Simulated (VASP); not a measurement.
# Sb: elastic constants with LDA

Sb:

```xyz
1
Lattice="-1.8713 1.8713 1.8713 1.8713 -1.8713 1.8713 1.8713 1.8713 -1.8713" Properties=species:S:1:pos:R:3 pbc="T T T"
Sb    0.0000    0.0000    0.0000
```

```yaml
Program: VASP 6.6.1
Task: elastic constants
Functional: LDA
Potentials_or_basis: VASP PAW LDA potentials, release 64 (Sb_d_GW)
Cutoff: 500 eV
k_mesh: 7 × 7 × 7
Occupations: fermi-dirac, width 0.05 eV
Spin: no spin polarisation
Dipole_correction: no
Second_run: valence_matched
Ions_in_elastic_constants: relaxed
Further_INCAR_settings: ALGO = Normal; EDIFF = 1e-08; IBRION = 6; POTIM = 0.015; NSW = 1; ISIF = 3
```

```
Elastic constants C11, C12, C44 : -10, 81, 35 GPa
Voigt bulk modulus              : 51 GPa
```

Elastic tensor in Voigt notation (GPa, in the Cartesian axes of the cell as first typed):
```
-10  81  81   0   0   0
 81 -10  81   0   0   0
 81  81 -10   0   0   0
  0   0   0  35   0   0
  0   0   0   0  35   0
  0   0   0   0   0  35
```

Clamped-ion elastic tensor (GPa):
```
-10  81  81   0   0   0
 81 -10  81   0   0   0
 81  81 -10   0   0   0
  0   0   0  35   0   0
  0   0   0   0  35   0
  0   0   0   0   0  35
```

Wall time 80 s on 1 thread of Intel(R) Xeon(R) Platinum 8488C (Sapphire Rapids), on a shared host, peak memory 0.19 GiB.

Note on the elastic constants: the cell is under a tension of 1.8 GPa (a pressure of −1.8 GPa), the mean of the first three numbers on OUTCAR's first "in kB" line. By the convention of its IBRION = 6 tables, VASP leaves the pressure out of the nine constants of the upper-left block (C11, C12, …, C33). The slopes of stress against strain, which give the moduli and decide stability, include it. So 1.8 GPa was taken from those nine, and the others, such as C44, are unchanged. That makes C11 −10 GPa in place of −8, and the Voigt bulk modulus 51 GPa in place of 53.

Caveat: the cell is under stress, which shifts elastic constants; the elastic tensor has a negative eigenvalue, so either the cell is unstable as it stands or the mesh is too thin.
